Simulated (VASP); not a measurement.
# Al (R-3m) in VASP: further runs

Runs on Al. Level: PBE. Tasks: single point, relaxation of cell and atoms.

Everything below comes from runs of VASP 6.6.1. Logs are shortened: lines on timing, memory, paths and dates and some standing lists are left out, and cuts for length are marked.

### Step 1. The cell of the first run

It takes space group R-3m (No. 166, trigonal). The conventional cell has a = 2.819 Å, b = 2.819 Å, c = 7.197 Å, α = 90.00°, β = 90.00°, γ = 120.00°. Within 3.7 Å of Al (site symmetry -3m) lie 12 Al at 2.82 to 2.90 Å.

### Step 2. Single point, PBE

The input, INCAR:

```
SYSTEM = Al
PREC = Accurate ; ENCUT = 520
EDIFF = 1E-7 ; ISMEAR = 0
SIGMA = 0.1 ; LREAL = .FALSE.
LASPH = .TRUE. ; NELM = 80
ALGO = Normal ; ISIF = 2
LWAVE = .FALSE. ; LCHARG = .FALSE.
GGA = PE ; NBANDS = 10
```

The input, KPOINTS:

```
regular mesh
0
G
  6 6 6
  0 0 0
```

The input, POSCAR:

```
Al
1.0
    1.4093532703      0.8136904900      4.7979273259
   -1.4093532703      0.8136904900      4.7979273259
    0.0000000000     -1.6273809800      4.7979273259
Al
2
Direct
    0.0000000000      0.0000000000      0.0000000000
    0.5000000000      0.5000000000      0.5000000000
```

Potentials or basis: VASP PAW PBE potentials, release 64 (Al).

Launch:

```sh
cat potpaw_PBE.64/Al/POTCAR > POTCAR
mpirun -np 1 vasp_std > vasp.out
```

OUTCAR:

```text
SYSTEM = Al
   PREC = Accurate
   ENCUT = 520
   EDIFF = 1E-7
   ISMEAR = 0
   LREAL = .FALSE.
   LASPH = .TRUE.
   NELM = 80
   ISIF = 2
   GGA = PE

 ion  position               nearest neighbor table
   1  0.000  0.000  0.000-   2 2.90   2 2.90   2 2.90   2 2.90   2 2.90   2 2.90
   2  0.500  0.500  0.500-   1 2.90   1 2.90   1 2.90   1 2.90   1 2.90   1 2.90

  LATTYP: Found a trigonal (rhomboedric) cell.
 ALAT       =     5.0664065647
 COS(alpha) =     0.8452361035

  Lattice vectors:

 A1 = (   1.4093532703,   0.8136904900,   4.7979273259)
 A2 = (  -1.4093532703,   0.8136904900,   4.7979273259)
 A3 = (   0.0000000000,  -1.6273809800,   4.7979273259)

Analysis of symmetry for initial positions (statically):
=====================================================================
 Subroutine PRICEL returns following result:

  LATTYP: Found a trigonal (rhomboedric) cell.
 ALAT       =     2.8988610712
 COS(alpha) =     0.5272680816

  Lattice vectors:

 A1 = (  -1.4093532703,   0.8136904900,  -2.3989636629)
 A2 = (   1.4093532703,   0.8136904900,  -2.3989636630)
 A3 = (   0.0000000000,  -1.6273809800,  -2.3989636629)

   2 primitive cells build up your supercell.

 Routine SETGRP: Setting up the symmetry group for a
 trigonal (rhombohedral) supercell.

 Subroutine GETGRP returns: Found 12 space group operations
 (whereof 12 operations were pure point group operations)
 out of a pool of 12 trial point group operations.

The static configuration has the point symmetry D_3d.

Analysis of symmetry for dynamics (positions and initial velocities):
=====================================================================
 Subroutine PRICEL returns following result:

  LATTYP: Found a trigonal (rhomboedric) cell.
 ALAT       =     2.8988610712
 COS(alpha) =     0.5272680816

  Lattice vectors:

 A1 = (  -1.4093532703,   0.8136904900,  -2.3989636629)
 A2 = (   1.4093532703,   0.8136904900,  -2.3989636630)
 A3 = (   0.0000000000,  -1.6273809800,  -2.3989636629)

   2 primitive cells build up your supercell.

 Routine SETGRP: Setting up the symmetry group for a
 trigonal (rhombohedral) supercell.

 Subroutine GETGRP returns: Found 12 space group operations
 (whereof 12 operations were pure point group operations)
 out of a pool of 12 trial point group operations.

The dynamic configuration has the point symmetry D_3d.

 Subroutine INISYM returns: Found 12 space group operations
 (whereof 12 operations are pure point group operations),
 and found     2 'primitive' translations

----------------------------------------------------------------------------------------

                                     Primitive cell

  volume of cell :      16.5065

  direct lattice vectors                    reciprocal lattice vectors
    -1.409353270  0.813690490 -2.398963663    -0.354772654  0.204828087 -0.138948888
     1.409353270  0.813690490 -2.398963663     0.354772654  0.204828087 -0.138948888
     0.000000000 -1.627380980 -2.398963663    -0.000000000 -0.409656174 -0.138948888

  length of vectors
     2.898861071  2.898861071  2.898861071     0.432579443  0.432579443  0.432579443

  position of ions in fractional coordinates (direct lattice)
     0.000000000  0.000000000  0.000000000

  ion indices of the primitive-cell ions
   primitive index   ion index
                 1           1

----------------------------------------------------------------------------------------

 KPOINTS: regular mesh

Automatic generation of k-mesh.
 Grid dimensions read from file:
 generate k-points for:    6    6    6

 Generating k-lattice:

  Cartesian coordinates                     Fractional coordinates (reciprocal lattice)
     0.059128776  0.034138015  0.011579074     0.166666667  0.000000000  0.000000000
    -0.059128776  0.034138015  0.011579074     0.000000000  0.166666667  0.000000000
     0.000000000 -0.068276029  0.011579074     0.000000000  0.000000000  0.166666667

  Length of vectors
     0.069250929  0.069250929  0.069250929

  Shift w.r.t. Gamma in fractional coordinates (k-lattice)
     0.000000000  0.000000000  0.000000000

 Subroutine IBZKPT returns following result:
 ===========================================

 Found     32 irreducible k-points:

 Following reciprocal coordinates:
            Coordinates               Weight
  0.000000  0.000000  0.000000      1.000000
  0.166667  0.000000  0.000000      6.000000
  0.333333 -0.000000 -0.000000      6.000000
  0.500000 -0.000000  0.000000      3.000000
  0.166667  0.166667  0.000000      6.000000
  0.333333  0.166667 -0.000000     12.000000
[... 16 lines left out ...]
  0.500000  0.500000  0.166667      6.000000
 -0.333333  0.500000  0.166667     12.000000
 [... further k-points ...]
   k-points           NKPTS =     32   k-points in BZ     NKDIM =     32   number of bands    NBANDS=     10
   number of dos      NEDOS =    301   number of ions     NIONS =      2
   total plane-waves  NPLWV =  64000
   dimension x,y,z NGX =    40 NGY =   40 NGZ =   40
   dimension x,y,z NGXF=    80 NGYF=   80 NGZF=   80
   ions per type =               2
   NGX,Y,Z   is equivalent  to a cutoff of  13.13, 13.13, 13.13 a.u.
   NGXF,Y,Z  is equivalent  to a cutoff of  26.25, 26.25, 26.25 a.u.
 SYSTEM =  Al
   PREC   = accura    normal or accurate (medium, high low for compatibility)
   ISTART =      0    job   : 0-new  1-cont  2-samecut
   ICHARG =      2    charge: 1-file 2-atom 10-const
   ISPIN  =      1    spin polarized calculation?
   LNONCOLLINEAR =      F non collinear calculations
   LSORBIT =      F    spin-orbit coupling
   LASPH  =      T    aspherical Exc in radial PAW
   ENCUT  =  520.0 eV  38.22 Ry    6.18 a.u.   9.42  9.42  9.42*2*pi/ulx,y,z
   NELM   =     80;   NELMIN=  2; NELMDL= -5     # of ELM steps
   EDIFF  = 0.1E-06   stopping-criterion for ELM
   LREAL  =      F    real-space projection
   EDIFFG = 0.1E-05   stopping-criterion for IOM
   NSW    =      0    number of steps for IOM
   IBRION =     -1    ionic relax: 0-MD 1-quasi-New 2-CG
   NFREE  =      0    steps in history (QN), initial steepest desc. (CG)
   ISIF   =      2    stress and relaxation
   ISYM   =      2    0-nonsym 1-usesym 2-fastsym
   POTIM  = 0.5000    time-step for ionic-motion
   TEBEG  =    0.0;   TEEND  =   0.0 temperature during run
   PSTRESS=    0.0 pullay stress
   NELECT =       6.0000    total number of electrons
   NUPDOWN=      -1.0000    fix difference up-down
   EMIN   =  10.00;   EMAX   =-10.00  energy-range for DOS
   EFERMI =   0.00;   METHOD = LEGACY
   ISMEAR =     0;   SIGMA  =   0.10  broadening in eV -4-tet -1-fermi 0-gaus
   EFERMI_NEDOS =   21; number of points for ismear=-14 and -15
   IALGO  =     38    algorithm
   IMIX   =      4    mixing-type and parameters
     AMIX     =   0.40;   BMIX     =  1.00
     AMIX_MAG =   1.60;   BMIX_MAG =  1.00
  volume/ion in A,a.u.               =      16.51       111.39
  Fermi-wavevector in a.u.,A,eV,Ry     =   0.927322  1.752385 11.700005  0.859926
  Thomas-Fermi vector in A             =   2.053379
   LORBIT       =      0    0 simple, 1 ext, 2 COOP (PROOUT), +10 PAW based schemes
   GGA     = PE    functional components
   LHFCALC =     F    Hartree Fock is set to
   AEXX    =    0.0000 exact exchange contribution
   IVDW    =     0    specifies the selected vdW correction
   LEPSILON=     F    determine dielectric tensor
   LRPA    =     F    only Hartree local field effects (RPA)
 non-spin polarized calculation
 Gauss-broadening in eV      SIGMA  =   0.10
  energy-cutoff  :      520.00
  volume of cell :       33.01
 maximum number of plane-waves:       903
 NGX is ok and might be reduce to    40
   NGX = 19   NGY = 19   NGZ = 19

 number of electron       6.0000000 magnetization

 Free energy of the ion-electron system (eV)
  ---------------------------------------------------
  ext. energy  EPLUGINS =         0.00000000
  ---------------------------------------------------
  free energy    TOTEN  =        -7.57384472 eV

  energy without entropy =       -7.56930888  energy(sigma->0) =       -7.57157680

 E-fermi :   7.9850     XC(G=0): -10.1940

 val. band max:        7.9753822515   @ k =   0.5000   0.5000   0.1667
 cond. band min:       8.0183728675   @ k =   0.5000   0.3333   0.0000
 fundamental gap:      0.0429906160
 Fermi energy:         7.9849733251

 k-point     1 :       0.0000    0.0000    0.0000
  band No.  band energies     occupation
      1      -3.1370      2.00000
      2       3.1104      2.00000
      3       3.2003      2.00000
      4      19.7251      0.00000
      5      19.9133      0.00000
      6      19.9133      0.00000
      7      20.0915      0.00000
      8      20.0915      0.00000
      9      20.9711      0.00000
     10      21.0475      0.00000

 k-point     2 :       0.1667    0.0000    0.0000
  band No.  band energies     occupation
      1      -2.4288      2.00000
      2       3.1486      2.00000
      3       4.5086      2.00000
      4      13.8790      0.00000
      5      16.0750      0.00000
      6      17.2715      0.00000
      7      18.4413      0.00000
      8      19.0591      0.00000
      9      19.0860      0.00000
     10      21.1308      0.00000

 k-point     3 :       0.3333   -0.0000   -0.0000
  band No.  band energies     occupation
      1      -0.3257      2.00000
      2       4.4893      2.00000
      3       6.8128      2.00000
      4       8.3920      0.00000
      5      11.0765      0.00000
      6      15.7631      0.00000
      7      16.3614      0.00000
      8      16.4412      0.00000
      9      17.4410      0.00000
     10      17.7521      0.00000
[... 248 lines left out ...]
 k-point    23 :       0.5000    0.5000    0.1667
  band No.  band energies     occupation
      1       0.5475      2.00000
      2       1.9264      2.00000
      3       7.9754      1.10789
      4      10.7244      0.00000
      5      11.2868      0.00000
      6      14.6917      0.00000
      7      15.3255      0.00000
      8      15.5463      0.00000
      9      18.6006      0.00000
     10      19.5421      0.00000

 k-point    24 :      -0.3333    0.5000    0.1667
  band No.  band energies     occupation
      1       2.8304      2.00000
      2       3.4956      2.00000
      3       5.8774      2.00000
      4       9.1580      0.00000
      5       9.7036      0.00000
      6      13.7660      0.00000
      7      14.2693      0.00000
      8      15.4361      0.00000
      9      15.7315      0.00000
     10      17.6679      0.00000

 [... further k-points ...]

------------------------ aborting loop because EDIFF is reached ----------------------------------------

  FORCE on cell =-STRESS in cart. coord.  units (eV):
  Direction    XX          YY          ZZ          XY          YZ          ZX
  --------------------------------------------------------------------------------------
  -------------------------------------------------------------------------------------
  Total        0.0260757      0.0260757     -0.0273135      0.0000000      0.0000000     -0.0000000
  in kB        1.2654999      1.2654999     -1.3255748      0.0000000      0.0000000     -0.0000000
  external PRESSURE =       0.4018083 kB  Pullay stress =       0.0000000 kB

 VOLUME and BASIS-vectors are now :
 -----------------------------------------------------------------------------
  energy-cutoff  :      520.00
  volume of cell :       33.01
      direct lattice vectors                 reciprocal lattice vectors
     1.409353270  0.813690490  4.797927326     0.354772654  0.204828087  0.069474444
    -1.409353270  0.813690490  4.797927326    -0.354772654  0.204828087  0.069474444
     0.000000000 -1.627380980  4.797927326     0.000000000 -0.409656174  0.069474444

 POSITION                                       TOTAL-FORCE (eV/Angst)
 -----------------------------------------------------------------------------------
      0.00000      0.00000      0.00000         0.000000      0.000000     -0.000000
      0.00000      0.00000      7.19689        -0.000000     -0.000000      0.000000
 -----------------------------------------------------------------------------------
    total drift:                               -0.000000     -0.000000     -0.000000

  FREE ENERGIE OF THE ION-ELECTRON SYSTEM (eV)
  ---------------------------------------------------
  free  energy   TOTEN  =        -7.5738447217 eV

  energy  without entropy=       -7.5693088833  energy(sigma->0) =       -7.57157680
```

Wall time 26 s (1 thread of Intel Xeon Platinum 8259CL at 2.50GHz (Skylake/Cascade Lake), shared host); peak memory 0.21 GiB.

What came out:

```yaml
Free_energy: -7.5738 eV
Pressure: 0.0 GPa
Band_gap_on_the_k_mesh: zero (band 3 reaches 10.69 eV, above the bottom of band 4 at 6.35 eV)
```

Levels at points of the mesh, in eV from the Fermi level:
```
           k point  band 1  band 2  band 3  band 4  band 5  band 6  band 7  band 8
(0.00, 0.00, 0.00)  -11.12   -4.87   -4.78   11.74   11.93   11.93   12.11   12.11
(0.50, 0.00, 0.00)   -4.89   -4.89   -0.81   -0.81    3.34    3.34    7.48    7.48
(0.50, 0.50, 0.00)   -4.51   -4.19   -2.91   -1.58    5.13    5.23    6.11    9.14
(0.50, 0.50, 0.50)   -9.52   -9.52    2.70    2.70   11.52   11.52   11.52   11.52
```

Caveat: the k points lie up to 0.44 Å⁻¹ apart.

### Step 3. Single point, PBE

The input, INCAR:

```
PREC = Accurate ; ENCUT = 520
EDIFF = 1E-7 ; ISMEAR = 0
SIGMA = 0.1 ; LREAL = F
LASPH = T ; NELM = 60
ALGO = Fast ; ISIF = 2
LWAVE = F ; LCHARG = F
GGA = PE ; NBANDS = 10
```

The input, KPOINTS:

```
Automatic mesh
0
Gamma
  12 12 12
```

The input, POSCAR:

```
Al
1.0
    1.4344750286      0.8281945439      4.6296449805
   -1.4344750286      0.8281945439      4.6296449805
    0.0000000000     -1.6563890878      4.6296449805
Al
2
Direct
    0.0000000000      0.0000000000      0.0000000000
    0.5000000000      0.5000000000      0.5000000000
```

Potentials or basis: VASP PAW PBE potentials, release 64 (Al).

Launch:

```sh
cat potpaw_PBE.64/Al/POTCAR > POTCAR
mpirun -np 1 vasp_std > vasp.out
```

Run time: 3.2 min. Hardware: 1 thread of Intel Xeon Platinum 8259CL at 2.50GHz (Skylake/Cascade Lake), shared host; peak memory 0.25 GiB.

Results (log left out):

```yaml
Free_energy: -7.5041 eV
Pressure: 0.0 GPa
Band_gap_on_the_k_mesh: zero (band 3 reaches 12.01 eV, above the bottom of band 4 at 6.20 eV)
```

Levels at points of the mesh, in eV from the Fermi level:
| k point | band 1 | band 2 | band 3 | band 4 | band 5 | band 6 | band 7 | band 8 |
| --- | --- | --- | --- | --- | --- | --- | --- | --- |
| (0.00, 0.00, 0.00) | -11.11 | -4.50 | -4.21 | 11.24 | 11.24 | 11.36 | 11.36 | 12.52 |
| (0.50, 0.00, 0.00) | -5.06 | -5.06 | -0.71 | -0.71 | 3.78 | 3.78 | 6.96 | 6.96 |
| (0.50, 0.50, 0.00) | -4.59 | -4.40 | -2.90 | -1.57 | 5.28 | 5.48 | 5.77 | 9.10 |
| (0.50, 0.50, 0.50) | -9.39 | -9.39 | 3.69 | 3.69 | 10.76 | 10.76 | 10.76 | 10.76 |

### Step 4. Relaxation of cell and atoms, PBE

The input, INCAR:

```
PREC = Accurate ; ENCUT = 600
EDIFF = 1E-6 ; ISMEAR = 0
SIGMA = 0.1 ; LREAL = F
LASPH = T ; NELM = 60
ALGO = Normal ; ISIF = 3
LWAVE = F ; LCHARG = F
GGA = PE ; IBRION = 2
NSW = 90 ; EDIFFG = -0.025
```

KPOINTS is that of step 3.

The input, POSCAR:

```
Al
1.0
    1.4093532703      0.8136904900      4.7979273259
   -1.4093532703      0.8136904900      4.7979273259
    0.0000000000     -1.6273809800      4.7979273259
Al
2
Direct
    0.0000000000      0.0000000000      0.0000000000
    0.5000000000      0.5000000000      0.5000000000
```

Launch:

```sh
cat potpaw_PBE.64/Al/POTCAR > POTCAR
mpirun -np 1 vasp_std > vasp.out
```

It took 1.8 min on 1 thread of Intel Xeon 6975P-C (Granite Rapids), shared host; peak memory 0.25 GiB.

It converged, with:

| Property | Result |
| --- | --- |
| Free energy | -7.5043 eV |
| Relaxed volume | 16.46 Å³/atom |
| Relaxed cell | a = 4.914 Å, b = 4.914 Å, c = 4.914 Å, α = 33.92°, β = 33.92°, γ = 33.92° |
| Space group after relaxing (to 0.05 Å) | Fm-3m (No. 225) |
| Energy gained by relaxing | 10.5 meV/atom |
| Ionic steps | 7 |
| Pressure after relaxing | 0.1 GPa |
| Band gap on the k mesh | zero (band 3 reaches 12.04 eV, above the bottom of band 4 at 6.22 eV) |

The path:
| step | energy change (eV) | largest force (eV/Å) | pressure (GPa) | volume (Å³) |
| --- | --- | --- | --- | --- |
| 1 | 0.0000 | 0.0000 | 0.09 | 33.01 |
| 2 | -0.0114 | 0.0000 | -0.10 | 33.05 |
| 3 | -0.0167 | 0.0000 | -0.15 | 33.12 |
| 4 | -0.0207 | 0.0000 | -0.26 | 33.11 |
| 5 | -0.0209 | 0.0000 | -0.27 | 33.10 |
| 6 | -0.0209 | 0.0000 | -0.27 | 33.10 |
| 7 | -0.0210 | 0.0000 | 0.14 | 32.93 |

Final structure:
```xyz
2
Lattice="1.4333 0.8275 4.6264 -1.4333 0.8275 4.6264 0.0000 -1.6551 4.6264" Properties=species:S:1:pos:R:3 pbc="T T T"
Al    0.0000    0.0000    0.0000
Al    0.0000    0.0000    6.9396
```

Levels at points of the mesh, in eV from the Fermi level:
```csv
k point,band 1,band 2,band 3,band 4,band 5,band 6,band 7
"(0.00, 0.00, 0.00)",-11.12,-4.51,-4.21,11.27,11.27,11.37,11.37
"(0.50, 0.00, 0.00)",-5.07,-5.07,-0.71,-0.71,3.79,3.79,6.97
"(0.50, 0.50, 0.00)",-4.60,-4.40,-2.90,-1.57,5.28,5.49,5.78
"(0.50, 0.50, 0.50)",-9.40,-9.40,3.69,3.69,10.78,10.78,10.78
```

### Step 5. Summary

| task | cell | k mesh | cutoff (eV) | gap on the mesh (eV) | pressure (GPa) |
| --- | --- | --- | --- | --- | --- |
| single point | a = 5.066 Å, angles 32.3°, 2 atoms | 6 × 6 × 6 | 520 | none | 0.0 |
| single point | a = 4.917 Å, angles 33.9°, 2 atoms | 12 × 12 × 12 | 520 | none | 0.0 |
| relaxation of cell and atoms | relaxed from a = 5.066 Å, angles 32.3°, 2 atoms | 12 × 12 × 12 | 600 | none | 0.1 |

Alike in all rows: level PBE; potentials or basis VASP PAW PBE potentials, release 64 (Al); no spin polarisation; smearing gaussian 0.1 eV.

Caveats: some runs use coarse meshes.

Absolute energies hang on the potentials; compare differences alone.
